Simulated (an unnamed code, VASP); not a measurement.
## Zn3CdTe4 in VASP and in the unnamed code

```
Zn Cd Te
1.0
     4.43807    0.00000    0.00000
     0.00000    8.89850    0.00000
     0.00000    0.00000    6.29377
Zn Cd Te
3 1 4
Cartesian
  0.0000 6.7468 0.0019
  2.2190 0.0000 3.1525
  0.0000 2.1517 0.0019
  2.2190 4.4493 3.1519
  2.2190 6.7805 4.7800
  0.0000 0.0000 1.6211
  2.2190 2.1180 4.7800
  0.0000 4.4493 1.3921
```

Alike in both runs: functional PBE; k mesh 6 × 4 × 6; occupations gaussian, width 0.02 eV; no spin polarisation.

The unnamed code relaxed the structure, and its values are those at the end. VASP's run is a single point on that final structure, the one shown.

|  | VASP | unnamed code |
| --- | --- | --- |
| version | VASP 6.6.1 | unnamed code |
| potentials or method | VASP PAW PBE potentials, release 64 (Zn, Cd, Te), cutoff 520 eV | scalar-relativistic, plane waves, PAW |
| valence electrons in the cell | 72 | 120 |

```tsv
	VASP	unnamed code	unnamed code less VASP
gap on the k mesh at the Fermi level (eV)	0.87	0.87	+0.001
least direct gap on the mesh (eV)	0.87	0.87	+0.001
pressure (GPa)	0.1	0.0	-0.09
```

VASP's potentials hold 72 valence electrons a cell and the unnamed code's 120, so a difference there can come from the potentials and not from the codes.

Spin-orbit coupling is off throughout.

Run times:

|  | VASP | unnamed code |
| --- | --- | --- |
| wall time | not given | 218 s |
| run on | 1 core | 1 thread |
| processor | Intel Xeon Platinum 8259CL (Skylake/Cascade Lake) | Intel Xeon 6975P-C (Granite Rapids) |
| launch command | `mpirun -np 1 vasp_std > vasp.out` | `dft run input.yaml --threads 1 --pin off --max-ram 2560MiB --backend cpu --events-out ev --progress --plain --runs-dir out` |

Each run was timed once on a host shared with other jobs, which can slow it. The unnamed code's time covers its whole relaxation, of 5 steps. The unnamed code was a development build. These times show the scale of the cost.
